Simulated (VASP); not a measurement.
# Ga4Sb3As (Pmm2) in VASP: a series of runs, part 2 of 2

VASP 6.6.1.

**3. Single point, PBE**

This run uses another cell than the first one, of 28.50 Å³/atom.

The input, INCAR:

```
SYSTEM = Ga4Sb3As
PREC     = Accurate       ! precision mode
ENCUT    = 520            ! plane-wave cutoff, eV
EDIFF    = 1E-7           ! SCF threshold, eV
ISMEAR   = 0              ! smearing method
SIGMA    = 0.1            ! smearing width, eV
LREAL    = .FALSE.        ! projectors in reciprocal space
LASPH    = .TRUE.         ! aspherical terms in the spheres
NELM     = 60             ! most SCF steps
ALGO     = Normal         ! electronic algorithm
ISIF     = 2              ! what is computed and relaxed
LWAVE    = .FALSE.        ! write WAVECAR
LCHARG   = .FALSE.        ! write CHGCAR
GGA      = PE             ! functional
NBANDS   = 46             ! bands
```

The input, KPOINTS:

```
Automatic mesh
0
G
  4 2 4
  0 0 0
```

The input, POSCAR:

```
Ga4Sb3As
1.0
    4.3587139337      0.0000000000      0.0000000000
    0.0000000000      8.7022140606      0.0000000000
    0.0000000000      0.0000000000      6.0119878329
Ga Sb As
4 3 1
Direct
    0.0000000000      0.7638415443      0.0089104343
    0.5000000000      0.5000000000      0.5078380827
    0.0000000000      0.2361584557      0.0089104343
    0.5000000000      0.0000000000      0.4754091545
    0.5000000000      0.7568241654      0.7497941913
    0.0000000000      0.5000000000      0.2494303618
    0.5000000000      0.2431758346      0.7497941913
    0.0000000000      0.0000000000      0.2499131498
```

Potentials or basis: VASP PAW PBE potentials, release 64 (Ga_d, Sb, As).

The run is started by

```sh
$ cat potpaw_PBE.64/Ga_d/POTCAR potpaw_PBE.64/Sb/POTCAR potpaw_PBE.64/As/POTCAR > POTCAR
$ mpirun -np 1 vasp_std > vasp.out
```

It took 7.6 min on 1 thread of Intel Xeon 8259CL, shared host; peak memory 0.43 GiB.

It converged, with:

| Property | Result |
| --- | --- |
| Free energy | -30.0182 eV |
| Pressure | 0.1 GPa |
| Largest force | 0.027 eV/Å |
| Band gap on the k mesh | 0.02 eV |

Forces on the atoms (eV/Å):
```
Ga   0.000 -0.022 -0.015
Ga   0.000  0.000 -0.011
Ga   0.000  0.022 -0.015
Ga   0.000  0.000  0.020
Sb   0.000  0.003  0.005
Sb   0.000  0.000  0.010
Sb   0.000 -0.003  0.005
As   0.000  0.000  0.001
```

Stress tensor (GPa, compression positive):
```
-0.04  0.00  0.00
 0.00  0.17  0.00
 0.00  0.00  0.06
```

Levels at points of the mesh, in eV from the valence-band top:
| k point | band 32 | band 33 | band 34 | band 35 | band 36 | band 37 | band 38 | band 39 | band 40 | band 41 |
| --- | --- | --- | --- | --- | --- | --- | --- | --- | --- | --- |
| (0.00, 0.00, 0.00) | -1.43 | -1.06 | -0.38 | -0.06 | 0.00 | 0.02 | 0.90 | 1.25 | 1.85 | 2.14 |
| (0.50, 0.00, 0.00) | -2.43 | -2.37 | -2.33 | -1.40 | -1.06 | 1.11 | 1.15 | 1.35 | 1.44 | 1.72 |
| (0.00, 0.50, 0.00) | -1.98 | -1.29 | -1.17 | -0.51 | -0.13 | 0.88 | 1.60 | 1.64 | 1.72 | 3.22 |
| (0.50, 0.50, 0.00) | -2.59 | -2.40 | -2.24 | -2.23 | -2.07 | 2.06 | 2.07 | 2.09 | 2.27 | 2.57 |
| (0.00, 0.00, 0.50) | -1.46 | -1.15 | -1.04 | -0.97 | -0.96 | 0.12 | 0.58 | 1.20 | 1.39 | 2.53 |
| (0.50, 0.00, 0.50) | -2.97 | -1.38 | -1.03 | -1.00 | -0.97 | 0.18 | 0.56 | 3.64 | 3.72 | 3.80 |
| (0.00, 0.50, 0.50) | -1.70 | -1.42 | -1.26 | -1.24 | -1.20 | 1.16 | 1.62 | 1.67 | 1.79 | 3.30 |
| (0.50, 0.50, 0.50) | -2.87 | -1.88 | -1.80 | -1.72 | -1.64 | 2.24 | 2.26 | 2.41 | 2.61 | 3.44 |

Caveat: semilocal functionals underestimate gaps, and a narrow one can read as zero; spin-orbit coupling is left out, which moves the levels of the heavy elements. A k mesh can miss the band edges.

**4. Relaxation of cell and atoms, PBE**

The input, INCAR:

```
PREC = Accurate
ENCUT = 600
EDIFF = 1E-6
ISMEAR = 0
SIGMA = 0.1
LREAL = F
LASPH = T
NELM = 60
ALGO = Normal
ISIF = 3
LWAVE = F
LCHARG = F
GGA = PE
IBRION = 2
NSW = 90
EDIFFG = -0.04
```

The input, KPOINTS:

```
regular mesh
0
Gamma
  4 2 4
```

The input, POSCAR:

```
Ga4Sb3As
1.0
    4.0533096200      0.0000000000      0.0000000000
    0.0000000000      8.1066192500      0.0000000000
    0.0000000000      0.0000000000      5.7322454400
Ga Sb As
4 3 1
Direct
    0.0000000000      0.7500000000      0.0000000000
    0.5000000000      0.5000000000      0.5000000000
    0.0000000000      0.2500000000      0.0000000000
    0.5000000000      0.0000000000      0.5000000000
    0.5000000000      0.7500000000      0.7500000000
    0.0000000000      0.5000000000      0.2500000000
    0.5000000000      0.2500000000      0.7500000000
    0.0000000000      0.0000000000      0.2500000000
```

The run is started by

```sh
$ cat potpaw_PBE.64/Ga_d/POTCAR potpaw_PBE.64/Sb/POTCAR potpaw_PBE.64/As/POTCAR > POTCAR
$ mpirun -np 1 vasp_std > vasp.out
```

It took 34 min on 1 thread of Intel Xeon 8259CL, shared host; peak memory 0.44 GiB.

Results (log left out):

| Quantity | Value |
| --- | --- |
| Free energy | -30.0144 eV |
| Relaxed volume | 28.52 Å³/atom |
| Relaxed cell | a = 4.359 Å, b = 8.715 Å, c = 6.005 Å, α = 90.00°, β = 90.00°, γ = 90.00° |
| Space group after relaxing (to 0.1 Å) | Pmm2 (No. 25) |
| Energy gained by relaxing | 222.2 meV/atom |
| Ionic steps | 10 |
| Pressure after relaxing | 0.0 GPa |
| Largest force after relaxing | 0.040 eV/Å |
| Band gap on the k mesh | 0.02 eV |

Forces on the atoms (eV/Å):
```
Ga   0.000 -0.004 -0.009
Ga   0.000  0.000 -0.006
Ga   0.000  0.004 -0.009
Ga   0.000  0.000 -0.039
Sb   0.000 -0.007  0.012
Sb   0.000  0.000  0.040
Sb   0.000  0.007  0.012
As   0.000  0.000 -0.002
```

Stress tensor (GPa, compression positive):
```
-0.07  0.00  0.00
 0.00  0.11  0.00
 0.00  0.00  0.09
```

The path:
| step | energy change (eV) | largest force (eV/Å) | pressure (GPa) | volume (Å³) |
| --- | --- | --- | --- | --- |
| 1 | 0.0000 | 1.5710 | 14.79 | 188.35 |
| 2 | -1.3962 | 0.2927 | -3.81 | 254.05 |
| 3 | -1.6926 | 0.5367 | -0.14 | 229.97 |
| 4 | -1.6928 | 0.5219 | -0.30 | 230.86 |
| 5 | -1.7317 | 0.3666 | -0.21 | 229.97 |
| 6 | -1.7677 | 0.1804 | 0.06 | 228.22 |
| 7 | -1.7681 | 0.1821 | 0.09 | 228.01 |
| 8 | -1.7748 | 0.1122 | -0.01 | 228.52 |
| 9 | -1.7759 | 0.1004 | -0.10 | 228.83 |
| 10 | -1.7772 | 0.0396 | 0.05 | 228.15 |

Final structure:
```cif
data_structure
_symmetry_space_group_name_H-M 'P 1'
_symmetry_Int_Tables_number 1
_cell_length_a 4.3591
_cell_length_b 8.7151
_cell_length_c 6.0055
_cell_angle_alpha 90.000
_cell_angle_beta 90.000
_cell_angle_gamma 90.000
_cell_volume 228.15
loop_
_atom_site_label
_atom_site_type_symbol
_atom_site_fract_x
_atom_site_fract_y
_atom_site_fract_z
_atom_site_occupancy
Ga1 Ga 0.00000 0.76397 0.00892 1
Ga2 Ga 0.50000 0.50000 0.50675 1
Ga3 Ga 0.00000 0.23603 0.00892 1
Ga4 Ga 0.50000 0.00000 0.47748 1
Sb1 Sb 0.50000 0.75648 0.74964 1
Sb2 Sb 0.00000 0.50000 0.24798 1
Sb3 Sb 0.50000 0.24352 0.74964 1
As1 As 0.00000 0.00000 0.25067 1
```

Levels at points of the mesh, in eV from the valence-band top:
```tsv
k point	band 32	band 33	band 34	band 35	band 36	band 37	band 38	band 39	band 40	band 41
(0.00, 0.00, 0.00)	-1.43	-1.06	-0.38	-0.08	0.00	0.02	0.90	1.24	1.85	2.14
(0.50, 0.00, 0.00)	-2.43	-2.37	-2.33	-1.42	-1.08	1.11	1.15	1.36	1.43	1.70
(0.00, 0.50, 0.00)	-1.99	-1.29	-1.18	-0.51	-0.14	0.90	1.60	1.64	1.71	3.23
(0.50, 0.50, 0.00)	-2.59	-2.40	-2.25	-2.23	-2.08	2.05	2.08	2.09	2.27	2.58
(0.00, 0.00, 0.50)	-1.47	-1.16	-1.04	-0.97	-0.96	0.13	0.58	1.19	1.38	2.54
(0.50, 0.00, 0.50)	-2.98	-1.39	-1.02	-1.00	-0.99	0.16	0.55	3.66	3.71	3.79
(0.00, 0.50, 0.50)	-1.70	-1.43	-1.27	-1.24	-1.21	1.17	1.61	1.66	1.79	3.30
(0.50, 0.50, 0.50)	-2.88	-1.88	-1.80	-1.73	-1.64	2.23	2.25	2.43	2.59	3.45
```

Caveat: the volume moved by over 15 % at a fixed basis, so the end points are rough; semilocal functionals underestimate gaps, and a narrow one can read as zero; spin-orbit coupling is left out, which moves the levels of the heavy elements. A k mesh can miss the band edges.

**5. Overview**

```csv
task,cell,cutoff (eV),gap on the mesh (eV),pressure (GPa),largest force (eV/Å)
single point,"a = 4.053, b = 8.107, c = 5.732 Å, 8 atoms, atomic positions A",520,0.52,14.8,1.57
single point,"a = 4.359, b = 8.702, c = 6.012 Å, 8 atoms, atomic positions B",520,0.02,0.1,0.03
relaxation of cell and atoms,"relaxed from a = 4.053, b = 8.107, c = 5.732 Å, 8 atoms, atomic positions A",600,0.02,0.0,0.04
```

Alike in all rows: level PBE; potentials or basis VASP PAW PBE potentials, release 64 (Ga_d, Sb, As); no spin polarisation; k mesh 4 × 2 × 4; smearing gaussian 0.1 eV.

Caveats: semilocal functionals underestimate gaps, and a narrow one can read as zero; spin-orbit coupling is left out, which moves the levels of the heavy elements; the cell stands under pressure (at least some runs); forces of over 1 eV/Å act on the atoms, so gaps and moduli don't describe the material at rest (at least some runs); the volume moved by over 15 % at a fixed basis, so the end points are rough (at least some runs).

Total energies depend on the potentials used, so only differences within one code and one set of settings carry meaning.
